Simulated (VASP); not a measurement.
# MnS (F-43m) in VASP: notebook

The runs below take MnS through single point, with r2SCAN+D3(BJ), r2SCAN+D4, r2SCAN+rVV10.

Program: VASP 6.6.1. These are calculated values, not measurements. Logs are shortened: lines on timing, memory, paths and dates and some standing lists are left out, and cuts for length are marked.

## (1) The cell of the first run

Symmetry: F-43m, No. 216, cubic system. Conventional cell: a = 5.617 Å, b = 5.617 Å, c = 5.617 Å, α = 90.00°, β = 90.00°, γ = 90.00°. Mn (site symmetry -43m) has 4 S at 2.43 Å within 3.2 Å. S (site symmetry -43m) has 4 Mn at 2.43 Å within 3.2 Å.

## (2) Single point, r2SCAN+D3(BJ), collinear spin, ferromagnetic start

Input file POSCAR:

```
MnS
1.0
    0.0000000000      2.8083252053      2.8083252053
    2.8083252053      0.0000000000      2.8083252053
    2.8083252053      2.8083252053      0.0000000000
Mn S
1 1
Direct
    0.0000000000      0.0000000000      0.0000000000
    0.7500000000      0.7500000000      0.7500000000
```

Input file INCAR.step1:

```
SYSTEM = MnS
PREC     = Accurate       ! precision mode
ENCUT    = 520            ! plane-wave cutoff, eV
ISMEAR   = -1             ! smearing method
SIGMA    = 0.05           ! smearing width, eV
LREAL    = .FALSE.        ! projectors in reciprocal space
LASPH    = .TRUE.         ! aspherical terms in the spheres
NELM     = 150            ! most SCF steps
ISPIN    = 2              ! spin polarisation
MAGMOM   = 4 0            ! initial moments
LMAXMIX  = 4              ! l up to which the mixer works
NBANDS   = 20             ! bands
GGA      = PE             ! functional
ALGO     = Normal         ! electronic algorithm
EDIFF    = 1E-4           ! SCF threshold, eV
LWAVE    = .TRUE.         ! write WAVECAR
LCHARG   = .FALSE.        ! write CHGCAR
```

Input file INCAR.step2:

```
SYSTEM = MnS
PREC     = Accurate       ! precision mode
ENCUT    = 520            ! plane-wave cutoff, eV
EDIFF    = 1E-6           ! SCF threshold, eV
ISMEAR   = -1             ! smearing method
SIGMA    = 0.05           ! smearing width, eV
LREAL    = .FALSE.        ! projectors in reciprocal space
LASPH    = .TRUE.         ! aspherical terms in the spheres
NELM     = 150            ! most SCF steps
ALGO     = Normal         ! electronic algorithm
ISIF     = 2              ! what is computed and relaxed
LWAVE    = .FALSE.        ! write WAVECAR
LCHARG   = .FALSE.        ! write CHGCAR
ISPIN    = 2              ! spin polarisation
MAGMOM   = 4 0            ! initial moments
LORBIT   = 11             ! projections on sites
LMAXMIX  = 4              ! l up to which the mixer works
METAGGA  = R2SCAN         ! meta-GGA
LMIXTAU  = .TRUE.       
IVDW     = 12             ! dispersion correction
VDW_S6   = 1.0          
VDW_S8   = 0.78981345   
VDW_A1   = 0.49484001   
VDW_A2   = 5.73083694   
NBANDS   = 20             ! bands
ISTART   = 1
```

Input file KPOINTS:

```
regular mesh
0
G
  9 9 9
  0 0 0
```

Potentials or basis: VASP PAW PBE potentials, release 64 (Mn_pv, S).

Launch:

```
> cat potpaw_PBE.64/Mn_pv/POTCAR potpaw_PBE.64/S/POTCAR > POTCAR
> cp INCAR.step1 INCAR
> mpirun -np 1 vasp_std > vasp.out
> cp INCAR.step2 INCAR
> mpirun -np 1 vasp_std > vasp.out
```

OUTCAR:

```text
SYSTEM = MnS
   PREC = Accurate
   ENCUT = 520
   EDIFF = 1E-6
   ISMEAR = -1
   LREAL = .FALSE.
   LASPH = .TRUE.
   NELM = 150
   ISIF = 2
   ISPIN = 2
   LORBIT = 11
   METAGGA = R2SCAN
   IVDW = 12
   ISTART = 1
 IVDW          = 12

 ion  position               nearest neighbor table
   1  0.000  0.000  0.000-   2 2.43   2 2.43   2 2.43   2 2.43
   2  0.750  0.750  0.750-   1 2.43   1 2.43   1 2.43   1 2.43

  LATTYP: Found a face centered cubic cell.
 ALAT       =     5.6166504106

  Lattice vectors:

 A1 = (   0.0000000000,   2.8083252053,   2.8083252053)
 A2 = (   2.8083252053,   0.0000000000,   2.8083252053)
 A3 = (   2.8083252053,   2.8083252053,   0.0000000000)

Analysis of symmetry for initial positions (statically):
=====================================================================
 Subroutine PRICEL returns:
 Original cell was already a primitive cell.

 Routine SETGRP: Setting up the symmetry group for a
 face centered cubic supercell.

 Subroutine GETGRP returns: Found 24 space group operations
 (whereof 24 operations were pure point group operations)
 out of a pool of 48 trial point group operations.

The static configuration has the point symmetry T_d .

Analysis of symmetry for dynamics (positions and initial velocities):
=====================================================================
 Subroutine PRICEL returns:
 Original cell was already a primitive cell.

 Routine SETGRP: Setting up the symmetry group for a
 face centered cubic supercell.

 Subroutine GETGRP returns: Found 24 space group operations
 (whereof 24 operations were pure point group operations)
 out of a pool of 48 trial point group operations.

The dynamic configuration has the point symmetry T_d .

Analysis of structural, dynamic, and magnetic symmetry:
=====================================================================
 Subroutine PRICEL returns:
 Original cell was already a primitive cell.

 Routine SETGRP: Setting up the symmetry group for a
 face centered cubic supercell.

 Subroutine GETGRP returns: Found 24 space group operations
 (whereof 24 operations were pure point group operations)
 out of a pool of 48 trial point group operations.

The overall configuration has the point symmetry T_d .

 Subroutine INISYM returns: Found 24 space group operations
 (whereof 24 operations are pure point group operations),
 and found     1 'primitive' translations

----------------------------------------------------------------------------------------

                                     Primitive cell

  volume of cell :      44.2968

  direct lattice vectors                    reciprocal lattice vectors
     0.000000000  2.808325205  2.808325205    -0.178042058  0.178042058  0.178042058
     2.808325205  0.000000000  2.808325205     0.178042058 -0.178042058  0.178042058
     2.808325205  2.808325205  0.000000000     0.178042058  0.178042058 -0.178042058

  length of vectors
     3.971571593  3.971571593  3.971571593     0.308377891  0.308377891  0.308377891

  position of ions in fractional coordinates (direct lattice)
     0.000000000  0.000000000  0.000000000
     0.750000000  0.750000000  0.750000000

  ion indices of the primitive-cell ions
   primitive index   ion index
                 1           1
                 2           2

----------------------------------------------------------------------------------------

 KPOINTS: regular mesh

Automatic generation of k-mesh.
 Grid dimensions read from file:
 generate k-points for:    9    9    9

 Generating k-lattice:

  Cartesian coordinates                     Fractional coordinates (reciprocal lattice)
    -0.019782451  0.019782451  0.019782451     0.111111111  0.000000000  0.000000000
     0.019782451 -0.019782451  0.019782451     0.000000000  0.111111111  0.000000000
     0.019782451  0.019782451 -0.019782451     0.000000000  0.000000000  0.111111111

  Length of vectors
     0.034264210  0.034264210  0.034264210

  Shift w.r.t. Gamma in fractional coordinates (k-lattice)
     0.000000000  0.000000000  0.000000000

 Subroutine IBZKPT returns following result:
 ===========================================

 Found     35 irreducible k-points:

 Following reciprocal coordinates:
            Coordinates               Weight
  0.000000  0.000000  0.000000      1.000000
  0.111111  0.000000  0.000000      8.000000
  0.222222  0.000000  0.000000      8.000000
  0.333333  0.000000  0.000000      8.000000
  0.444444  0.000000  0.000000      8.000000
  0.111111  0.111111  0.000000      6.000000
[... 16 lines left out ...]
 -0.333333  0.333333  0.000000     12.000000
  0.444444  0.444444  0.000000      6.000000
 [... further k-points ...]
   k-points           NKPTS =     35   k-points in BZ     NKDIM =     35   number of bands    NBANDS=     20
   number of dos      NEDOS =    301   number of ions     NIONS =      2
   total plane-waves  NPLWV =  27000
   dimension x,y,z NGX =    30 NGY =   30 NGZ =   30
   dimension x,y,z NGXF=    60 NGYF=   60 NGZF=   60
   ions per type =               1   1
   NGX,Y,Z   is equivalent  to a cutoff of  12.56, 12.56, 12.56 a.u.
   NGXF,Y,Z  is equivalent  to a cutoff of  25.12, 25.12, 25.12 a.u.
 SYSTEM =  MnS
   PREC   = accura    normal or accurate (medium, high low for compatibility)
   ISTART =      1    job   : 0-new  1-cont  2-samecut
   ICHARG =      0    charge: 1-file 2-atom 10-const
   ISPIN  =      2    spin polarized calculation?
   LNONCOLLINEAR =      F non collinear calculations
   LSORBIT =      F    spin-orbit coupling
   LASPH  =      T    aspherical Exc in radial PAW
   ENCUT  =  520.0 eV  38.22 Ry    6.18 a.u.   7.38  7.38  7.38*2*pi/ulx,y,z
   NELM   =    150;   NELMIN=  2; NELMDL=  0     # of ELM steps
   EDIFF  = 0.1E-05   stopping-criterion for ELM
   LREAL  =      F    real-space projection
   EDIFFG = 0.1E-04   stopping-criterion for IOM
   NSW    =      0    number of steps for IOM
   IBRION =     -1    ionic relax: 0-MD 1-quasi-New 2-CG
   NFREE  =      0    steps in history (QN), initial steepest desc. (CG)
   ISIF   =      2    stress and relaxation
   ISYM   =      2    0-nonsym 1-usesym 2-fastsym
   POTIM  = 0.5000    time-step for ionic-motion
   TEBEG  =    0.0;   TEEND  =   0.0 temperature during run
   PSTRESS=    0.0 pullay stress
   NELECT =      19.0000    total number of electrons
   NUPDOWN=      -1.0000    fix difference up-down
   EMIN   =  10.00;   EMAX   =-10.00  energy-range for DOS
   EFERMI =   0.00;   METHOD = LEGACY
   ISMEAR =    -1;   SIGMA  =   0.05  broadening in eV -4-tet -1-fermi 0-gaus
   EFERMI_NEDOS =   21; number of points for ismear=-14 and -15
   IALGO  =     38    algorithm
   IMIX   =      4    mixing-type and parameters
     AMIX     =   0.40;   BMIX     =  1.00
     AMIX_MAG =   1.60;   BMIX_MAG =  1.00
  volume/ion in A,a.u.               =      22.15       149.46
  Fermi-wavevector in a.u.,A,eV,Ry     =   1.234626  2.333104 20.739368  1.524301
  Thomas-Fermi vector in A             =   2.369308
   LORBIT       =     11    0 simple, 1 ext, 2 COOP (PROOUT), +10 PAW based schemes
   METAGGA = R2SCAN    functional components
   LHFCALC =     F    Hartree Fock is set to
   AEXX    =    0.0000 exact exchange contribution
   IVDW    =    12    specifies the selected vdW correction
   LEPSILON=     F    determine dielectric tensor
   LRPA    =     F    only Hartree local field effects (RPA)
 spin polarized calculation
  energy-cutoff  :      520.00
  volume of cell :       44.30
 maximum number of plane-waves:      1243
 NGX is ok and might be reduce to    30

 number of electron      18.9999987 magnetization       4.9999506

 Free energy of the ion-electron system (eV)
  ---------------------------------------------------
  ext. energy  EPLUGINS =         0.00000000
  ---------------------------------------------------
  free energy    TOTEN  =       -24.87796689 eV

  energy without entropy =      -24.87794655  energy(sigma->0) =      -24.87795672

 E-fermi :   4.5870     XC(G=0):  -9.8239

 val. band max:        4.3067904793   @ k =   0.0000   0.0000   0.0000
 cond. band min:       4.9626961719   @ k =   0.4444   0.4444   0.0000
 fundamental gap:      0.6559056926
 Fermi energy:         4.5870297663

 spin component 1

 k-point     1 :       0.0000    0.0000    0.0000
  band No.  band energies     occupation
      1     -48.8221      1.00000
      2     -48.8221      1.00000
      3     -48.8220      1.00000
      4     -10.1369      1.00000
      5      -0.9584      1.00000
      6      -0.9584      1.00000
[... 12 lines left out ...]
     19      16.6847      0.00000
     20      17.4309      0.00000
[... 507 lines left out ...]
 k-point    24 :       0.4444    0.4444    0.0000
  band No.  band energies     occupation
      1     -48.8251      1.00000
      2     -48.8233      1.00000
      3     -48.8232      1.00000
      4      -9.2607      1.00000
      5      -1.7856      1.00000
      6      -0.2799      1.00000
[... 12 lines left out ...]
     19      18.2000      0.00000
     20      18.2000      0.00000

 [... further k-points ...]

 spin component 2

 k-point     1 :       0.0000    0.0000    0.0000
  band No.  band energies     occupation
      1     -42.6287      1.00000
      2     -42.6287      1.00000
      3     -42.6286      1.00000
      4      -9.8112      1.00000
      5       1.0473      1.00000
      6       1.0473      1.00000
[... 12 lines left out ...]
     19      17.9769      0.00000
     20      18.6516      0.00000
[... 507 lines left out ...]
 k-point    24 :       0.4444    0.4444    0.0000
  band No.  band energies     occupation
      1     -42.6339      1.00000
      2     -42.6307      1.00000
      3     -42.6306      1.00000
      4      -8.9652      1.00000
      5      -0.7946      1.00000
      6       0.9008      1.00000
[... 12 lines left out ...]
     19      19.0505      0.00000
     20      19.0505      0.00000

 [... further k-points ...]

------------------------ aborting loop because EDIFF is reached ----------------------------------------

 Edisp (eV)   -0.30736

 E8    (eV) :    -0.0984

  FORCE on cell =-STRESS in cart. coord.  units (eV):
  Direction    XX          YY          ZZ          XY          YZ          ZX
  --------------------------------------------------------------------------------------
  -------------------------------------------------------------------------------------
  Total       0.02071     0.02071     0.02071     0.00000     0.00000     0.00000
  in kB       0.74901     0.74901     0.74901     0.00000     0.00000     0.00000
  external pressure =        0.75 kB  Pullay stress =        0.00 kB

 VOLUME and BASIS-vectors are now :
 -----------------------------------------------------------------------------
  energy-cutoff  :      520.00
  volume of cell :       44.30
      direct lattice vectors                 reciprocal lattice vectors
     0.000000000  2.808325205  2.808325205    -0.178042058  0.178042058  0.178042058
     2.808325205  0.000000000  2.808325205     0.178042058 -0.178042058  0.178042058
     2.808325205  2.808325205  0.000000000     0.178042058  0.178042058 -0.178042058

 POSITION                                       TOTAL-FORCE (eV/Angst)
 -----------------------------------------------------------------------------------
      0.00000      0.00000      0.00000        -0.000000      0.000000      0.000000
      4.21249      4.21249      4.21249         0.000000     -0.000000     -0.000000
 -----------------------------------------------------------------------------------
    total drift:                               -0.000003     -0.000003     -0.000003

  FREE ENERGIE OF THE ION-ELECTRON SYSTEM (eV)
  ---------------------------------------------------
  free  energy   TOTEN  =       -25.1853231283 eV

  energy  without entropy=      -25.1853027812  energy(sigma->0) =      -25.18531295

 total charge

# of ion       s       p       d       tot
------------------------------------------
    1        0.270   6.209   4.876  11.355
    2        1.302   2.494   0.000   3.796
--------------------------------------------------
tot          1.572   8.703   4.876  15.151

 magnetization (x)

# of ion       s       p       d       tot
------------------------------------------
    1        0.048   0.063   4.357   4.469
    2        0.013   0.062   0.000   0.075
--------------------------------------------------
tot          0.061   0.125   4.357   4.544
```

Run time: 1.8 min. Hardware: 1 thread of Intel Xeon 6975P-C (Granite Rapids), shared host; peak memory 0.22 GiB.

Results:

```
Free energy                                           : -25.1853 eV
Pressure                                              : 0.1 GPa
Band gap on the k mesh                                : 0.66 eV (least direct gap 1.24 eV)
Net moment                                            : 5.00 μB per cell
Site moments                                          : Mn +4.47; S +0.07 μB
Valence electrons inside the program's atomic spheres : Mn 11.36; S 3.80
Dispersion energy per atom                            : -0.154 eV
```

Levels at points of the mesh, in eV from the valence-band top:
Spin up:
```csv
k point,band 10,band 11,band 12,band 13,band 14,band 15
"(0.00, 0.00, 0.00)",0.00,0.00,0.00,1.24,6.19,6.19
```
Spin down:
```tsv
k point	band 5	band 6	band 7	band 8	band 9	band 10
(0.00, 0.00, 0.00)	-3.26	-3.26	-3.26	1.79	1.79	2.52
```

Caveat: the PAW data sets were made with another functional, which shifts forces and pressure a little; an odd mesh through Γ misses points on the zone boundary, where band edges can lie; a cell with one magnetic atom can't hold antiferromagnetic order, which such compounds often take.

## (3) Single point, r2SCAN+D3(BJ), collinear spin, ferromagnetic start

This run uses another cell than the first one, of 22.23 Å³/atom.

Input file POSCAR:

```
MnS
1.0
    0.0000000000      2.8116706410      2.8116706410
    2.8116706410      0.0000000000      2.8116706410
    2.8116706410      2.8116706410      0.0000000000
Mn S
1 1
Direct
    0.0000000000      0.0000000000      0.0000000000
    0.7500000000      0.7500000000      0.7500000000
```

Input file INCAR.step1:

```
PREC = Accurate ; ENCUT = 520
ISMEAR = -1 ; SIGMA = 0.05
LREAL = F ; LASPH = T
NELM = 150 ; ISPIN = 2
MAGMOM = 4 0 ; LMAXMIX = 4
NBANDS = 20 ; GGA = PE
ALGO = Normal ; EDIFF = 1E-4
LWAVE = T ; LCHARG = F
```

Input file INCAR.step2:

```
PREC = Accurate ; ENCUT = 520
EDIFF = 1E-6 ; ISMEAR = -1
SIGMA = 0.05 ; LREAL = F
LASPH = T ; NELM = 150
ALGO = Normal ; ISIF = 2
LWAVE = F ; LCHARG = F
ISPIN = 2 ; MAGMOM = 4 0
LORBIT = 11 ; LMAXMIX = 4
METAGGA = R2SCAN ; LMIXTAU = T
IVDW = 12 ; VDW_S6 = 1.0
VDW_S8 = 0.78981345 ; VDW_A1 = 0.49484001
VDW_A2 = 5.73083694 ; NBANDS = 20
ISTART = 1
```

Input file KPOINTS:

```
Automatic mesh
0
Gamma
  9 9 9
```

Potentials or basis: VASP PAW PBE potentials, release 64 (Mn_pv, S).

Launch:

```
> cat potpaw_PBE.64/Mn_pv/POTCAR potpaw_PBE.64/S/POTCAR > POTCAR
> cp INCAR.step1 INCAR
> mpirun -np 1 vasp_std > vasp.out
> cp INCAR.step2 INCAR
> mpirun -np 1 vasp_std > vasp.out
```

Wall time 1.8 min (1 thread of Intel Xeon 6975P-C (Granite Rapids), shared host); peak memory 0.23 GiB.

The run converged. Its results:

```
Free energy                                           : -25.1852 eV
Pressure                                              : -0.2 GPa
Band gap on the k mesh                                : 0.68 eV (least direct gap 1.24 eV)
Net moment                                            : 5.00 μB per cell
Site moments                                          : Mn +4.47; S +0.07 μB
Valence electrons inside the program's atomic spheres : Mn 11.35; S 3.79
Dispersion energy per atom                            : -0.153 eV
```

Levels at points of the mesh, in eV from the valence-band top:
Spin up:
```
           k point  band 8  band 9  band 10  band 11  band 12  band 13  band 14  band 15  band 16  band 17
(0.00, 0.00, 0.00)   -3.68   -3.68     0.00     0.00     0.00     1.24     6.20     6.20     6.20    11.05
```
Spin down:
```csv
k point,band 4,band 5,band 6,band 7,band 8,band 9,band 10,band 11
"(0.00, 0.00, 0.00)",-14.09,-3.24,-3.24,-3.24,1.80,1.80,2.52,3.96
```

Caveat: three body term missing; the PAW data sets were made with another functional, which shifts forces and pressure a little; an odd mesh through Γ misses points on the zone boundary, where band edges can lie; a cell with one magnetic atom can't hold antiferromagnetic order, which such compounds often take.

(Continued in part 2 of 2.)
